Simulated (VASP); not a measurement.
Wanted: the native input for a VASP 6.6.1 run.

```
Task                   : single point
Functional             : r2SCAN
Potentials or basis    : VASP PAW PBE potentials, release 64 (B, As)
Cutoff                 : 460 eV
k mesh                 : 12 × 12 × 1
Occupations            : gaussian, width 0.01 eV
Spin                   : no spin polarisation
Dipole correction      : yes
Further INCAR settings : ALGO = Normal; EDIFF = 1e-06; NBANDS = 11
```

System: BAs, a slab with vacuum.

```
B As
1.0
     3.36571    0.00000    0.00000
    -1.68285    2.91479    0.00000
     0.00000    0.00000   24.60000
B As
1 1
Direct
  0.33333 0.66667 0.33333
  0.66667 0.33333 0.33334
```

One way to write it, as run:

POSCAR

```
BAs
1.0
    3.3657076161      0.0000000000      0.0000000000
   -1.6828538081      2.9147882972      0.0000000000
    0.0000000000      0.0000000000     24.6000000000
B As
1 1
Direct
    0.3333333333      0.6666666667      0.3333308582
    0.6666666667      0.3333333333      0.3333358084
```

INCAR.step1

```
  PREC = Accurate
  ENCUT = 460
  ISMEAR = 0
  SIGMA = 0.01
  LREAL = False
  LASPH = True
  NELM = 120
  LDIPOL = True
  IDIPOL = 3
  DIPOL = 0.5 0.5 0.333
  NBANDS = 11
  GGA = PE
  ALGO = Normal
  EDIFF = 1E-5
  LWAVE = True
  LCHARG = False
  GGA_COMPAT = False
  NELMDL = -8
```

INCAR.step2

```
  PREC = Accurate
  ENCUT = 460
  EDIFF = 1E-6
  ISMEAR = 0
  SIGMA = 0.01
  LREAL = False
  LASPH = True
  NELM = 120
  ALGO = Normal
  ISIF = 2
  LWAVE = False
  LCHARG = False
  LDIPOL = True
  IDIPOL = 3
  DIPOL = 0.5 0.5 0.333
  METAGGA = R2SCAN
  LMIXTAU = True
  NBANDS = 11
  ISTART = 1
  GGA_COMPAT = False
```

KPOINTS

```
Automatic mesh
0
Gamma
  12 12 1
```

Potentials or basis: VASP PAW PBE potentials, release 64 (B, As).

Run with:

```console
$ cat potpaw_PBE.64/B/POTCAR potpaw_PBE.64/As/POTCAR > POTCAR
$ cp INCAR.step1 INCAR
$ mpirun -np 1 vasp_std > vasp.out
$ cp INCAR.step2 INCAR
$ mpirun -np 1 vasp_std > vasp.out
```

It gave:

```
Band gap on the k mesh : 0.98 eV
```

Wall time 110 s on 1 thread of Intel Xeon 8481C, on a shared host, peak memory 0.36 GiB.
